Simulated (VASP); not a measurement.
Here is a VASP 6.6.1 calculation.

The input POSCAR:

```
BAs
1.0
    0.0000000000      2.3918698977      2.3918698977
    2.3918698977      0.0000000000      2.3918698977
    2.3918698977      2.3918698977      0.0000000000
B As
1 1
Direct
    0.0000000000      0.0000000000      0.0000000000
    0.2500000000      0.2500000000      0.2500000000
```

Contents of INCAR.step1:

```
  ALGO = Normal
  EDIFF = 1E-5
  ENCUT = 420
  GGA = PE
  GGA_COMPAT = False
  ISIF = 2
  ISMEAR = 0
  LASPH = True
  LCHARG = False
  LREAL = False
  LWAVE = True
  NBANDS = 11
  NELM = 120
  PREC = Accurate
  SIGMA = 0.01
```

File INCAR.step2:

```
  ALGO = Normal
  EDIFF = 1E-6
  ENCUT = 420
  GGA = PE
  GGA_COMPAT = False
  HFSCREEN = 0.2079
  ISIF = 2
  ISMEAR = 0
  ISTART = 1
  LASPH = True
  LCHARG = False
  LHFCALC = True
  LREAL = False
  LWAVE = False
  NBANDS = 11
  NELM = 120
  PREC = Accurate
  PRECFOCK = Normal
  SIGMA = 0.01
```

Contents of KPOINTS:

```
k-points
0
Gamma
  6 6 6
```

Potentials or basis: VASP PAW PBE potentials, release 64 (B, As).

Command:

```sh
$ cat potpaw_PBE.64/B/POTCAR potpaw_PBE.64/As/POTCAR > POTCAR
$ cp INCAR.step1 INCAR
$ mpirun -np 1 vasp_std > vasp.out
$ cp INCAR.step2 INCAR
$ mpirun -np 1 vasp_std > vasp.out
```

(1) What does it give for the band gap on the k mesh?

(2) What does it give for the pressure?

Results:

(1) 1.95 eV (least direct gap 4.11 eV).

(2) -1.2 GPa.

Caveat: the PAW data sets were made with another functional, which shifts forces and pressure a little.

The HSE06 single point behind this (2 atoms in its input) took 12 min (wall time) on one MPI rank of Intel Xeon (Emerald Rapids). The host was shared with other jobs, which can slow a run.
